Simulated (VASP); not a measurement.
# Dy3GaS2: single point with PBE

The system is Dy3GaS2.

```
CELL_PARAMETERS angstrom
-2.63684 2.63684 6.52939
2.63684 -2.63684 6.52939
2.63684 2.63684 -6.52939
ATOMIC_POSITIONS crystal
Dy 0.78544 0.78544 0.00000
Dy 0.21456 0.21456 0.00000
Dy 0.50000 0.50000 0.00000
Ga 0.00000 0.00000 0.00000
S 0.50000 0.00000 0.50000
S 0.00000 0.50000 0.50000
```

The cell was generated, and may not be a known phase.

```json
{
 "Program": "VASP 6.6.1",
 "Task": "single point",
 "Functional": "PBE",
 "Potentials or basis": "VASP PAW PBE potentials, release 64 (Dy_3, Ga_d, S), 4f in core",
 "Cutoff": "500 eV",
 "k mesh": "4 × 4 × 4",
 "Occupations": "gaussian, width 0.2 eV",
 "Spin": "no spin polarisation"
}
```

| Quantity | Value |
| --- | --- |
| Pressure | 0.4 GPa |
| Largest force | 0.037 eV/Å |
| Band gap on the k mesh | zero (bands 26 and 27 overlap by 0.32 eV) |

Forces on the atoms (eV/Å):
```
Dy   0.000  0.000 -0.037
Dy   0.000  0.000  0.037
Dy   0.000  0.000  0.000
Ga   0.000  0.000  0.000
S    0.000  0.000  0.000
S    0.000  0.000  0.000
```

Stress tensor (GPa, compression positive):
```
0.24 0.00 0.00
0.00 0.24 0.00
0.00 0.00 0.71
```

Levels at points of the mesh, in eV from the Fermi level:
| k point | band 22 | band 23 | band 24 | band 25 | band 26 | band 27 | band 28 | band 29 | band 30 | band 31 |
| --- | --- | --- | --- | --- | --- | --- | --- | --- | --- | --- |
| (0.00, 0.00, 0.00) | -2.91 | -2.43 | -2.43 | -0.23 | -0.08 | 0.24 | 0.67 | 0.67 | 0.72 | 1.10 |
| (0.50, 0.00, 0.00) | -2.97 | -1.33 | -1.07 | -0.44 | -0.25 | 0.03 | 0.59 | 0.64 | 1.23 | 1.83 |
| (0.50, 0.50, 0.00) | -2.19 | -1.79 | -1.17 | -0.05 | -0.04 | 0.19 | 0.40 | 0.93 | 1.11 | 1.28 |
| (0.50, 0.50, 0.50) | -2.45 | -2.45 | -1.42 | -0.72 | -0.43 | 0.00 | 0.00 | 0.22 | 0.48 | 0.64 |

Wall time 86 s on 1 thread of AMD EPYC 9R45 96-Core Processor (Zen 5), on a shared host, peak memory 0.42 GiB.

Caveat: spin-orbit coupling is left out, which moves the levels of the heavy elements; the 4f electrons are frozen in the core, so they carry no moment and show no levels; the run has no spin polarisation. With open d or f shells a metallic result of PBE can be an artefact of self-interaction; +U or a hybrid may open a gap.
